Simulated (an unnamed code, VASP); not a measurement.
**SrGa3: VASP beside the unnamed code**

The input INCAR:

```
  PREC = Accurate
  ENCUT = 520
  EDIFF = 1E-6
  ISMEAR = 0
  SIGMA = 0.05
  LREAL = False
  LASPH = True
  NELM = 60
  ALGO = Fast
  ISIF = 2
  LWAVE = False
  LCHARG = True
  GGA = PE
  LELF = True
  LVHAR = True
  NBANDS = 32
```

Contents of KPOINTS:

```
Automatic mesh
0
Gamma
  8 8 8
```

File POSCAR:

```
SrGa3
1.0
    4.5351154019      0.0202390521      0.0584520016
    0.0202390521      4.5629865231     -0.0213606342
    0.0584520016     -0.0213606342      4.4651284614
Sr Ga
1 3
Direct
   -0.0023830785     -0.0074169466      0.0026437173
   -0.0035453386      0.4999397038      0.5083328977
    0.5038358486      0.5086419140     -0.0071960166
    0.5020925685     -0.0011646712      0.4962194015
```

Input for the unnamed code:

```yaml
crystal:
  lattice:
    - [4.5351154019, 0.0202390521, 0.0584520016]
    - [0.0202390521, 4.5629865231, -0.0213606342]
    - [0.0584520016, -0.0213606342, 4.4651284614]
  atoms:
    - { symbol: Sr, position: [-0.0023830785, -0.0074169466, 0.0026437173] }
    - { symbol: Ga, position: [-0.0035453386, 0.4999397038, 0.5083328977] }
    - { symbol: Ga, position: [0.5038358486, 0.508641914, -0.0071960166] }
    - { symbol: Ga, position: [0.5020925685, -0.0011646712, 0.4962194015] }
basis:
  ecutwfc: 420
  ecutrho_ratio: 4
kpoints:
  mp_grid: { grid: [8, 8, 8] }
hamiltonian:
  xc: pbe
scf:
  occupations: { method: gaussian, width: 0.05 }
output:
  forces: true
  stress: true
  eigenvalues: true
```

Change from the starting cell: all atoms moved at random (sigma 0.03 Å), cell strained at random (1 %).

Alike in both runs: task single point; functional PBE; k mesh 8 × 8 × 8; occupations gaussian, width 0.05 eV; no spin polarisation.

|  | VASP | unnamed code |
| --- | --- | --- |
| version | VASP 6.6.1 | unnamed code |
| potentials or method | VASP PAW PBE potentials, release 64 (Sr_sv, Ga_d), cutoff 520 eV | scalar-relativistic, plane waves, PAW |
| valence electrons in the cell | 49 | 49 |

The unnamed code gave:

| Property | Result |
| --- | --- |
| gap on the k mesh at the Fermi level (eV) | none |
| pressure (GPa) | 0.3 |
| traceless stress, the component that is largest in VASP (GPa) | -0.89 |
| rms of the force components (eV/Å) | 0.118 |

Q: What did VASP give for the same quantities?

A: gap on the k mesh at the Fermi level (eV): none; pressure (GPa): 0.5; traceless stress, the component that is largest in VASP (GPa): -0.90; rms of the force components (eV/Å): 0.119.

Atom by atom the forces differ by 0.001 eV/Å (rms over components). A gap of «none» marks a metal or a gap that the smearing closes. The functional is the same, so the differences come from potentials, cutoffs and numerics.

Run times:

- unnamed code: 38 s of wall time on 2 threads of an Arm Neoverse V1, started by `dft run input.yaml --threads 2 --pin off --max-ram 2662MiB --backend cpu --events-out ev --progress --plain --runs-dir out`.

Each time is that of a single run on a host shared with other jobs, which can slow it. A time includes anything else that the run computed. The unnamed code was a development build.
